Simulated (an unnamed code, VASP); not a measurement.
Si16Ge: VASP beside the unnamed code

```
Si Ge
1.0
     0.00000    5.43000    5.43000
     5.43000    0.00000    5.43000
     5.43000    5.43000    0.00000
Si Ge
16 1
Cartesian
  -0.0528 0.0041 -0.0020
  1.3128 1.3829 1.4109
  2.7116 2.7523 -0.0020
  4.0773 4.0662 1.3623
  2.7118 0.0040 2.7739
  4.0773 1.3720 4.0638
  5.4266 2.7192 2.7131
  6.7760 4.0662 4.0638
  -0.0033 2.7189 2.7131
  1.3127 4.0549 4.0154
  2.7116 5.4341 2.6523
  4.1108 6.8129 4.0155
  2.7117 2.6857 5.4282
  4.1107 4.0550 6.8409
  5.4762 5.4340 5.4283
  6.7759 6.8020 6.7925
  2.7116 5.4340 5.4281
```

Alike in both runs: functional LDA; k mesh 2 × 2 × 2; occupations gaussian, width 0.02 eV; no spin polarisation.

The unnamed code relaxed the structure, and its values are those at the end. VASP's run is a single point on that final structure, the one shown.

```csv
,VASP,unnamed code
version,VASP 6.6.1,unnamed code
potentials or method,"VASP PAW LDA potentials, release 64 (Si, Ge_d), cutoff 520 eV","scalar-relativistic, plane waves, PAW"
valence electrons in the cell,78,78
```

The unnamed code gave:

| Quantity | Value |
| --- | --- |
| rms of the force components (eV/Å) | 0.007 |

Q: Which values does VASP return?

A: rms of the force components (eV/Å): 0.008.

LDA's correlation is that of Perdew and Zunger in VASP and of Perdew and Wang (1992) in the unnamed code.

The k mesh is coarse, so the values compare programs but aren't converged.

Run times:

|  | VASP | unnamed code |
| --- | --- | --- |
| wall time | not given | 87 s |
| run on | 1 core | 1 thread |
| processor | AMD EPYC 9R45 (Zen 5) | Intel Xeon Platinum 8259CL (Skylake/Cascade Lake) |
| launch command | `mpirun -np 1 vasp_std > vasp.out` | `dft run input.yaml --threads 1 --pin off --max-ram 3072MiB --backend cpu --events-out ev --progress --plain --runs-dir out` |

Each time is that of a single run on a host shared with other jobs, which can slow it. The unnamed code's time covers its whole relaxation, of 16 steps. The unnamed code was a development build. These times show the scale of the cost.
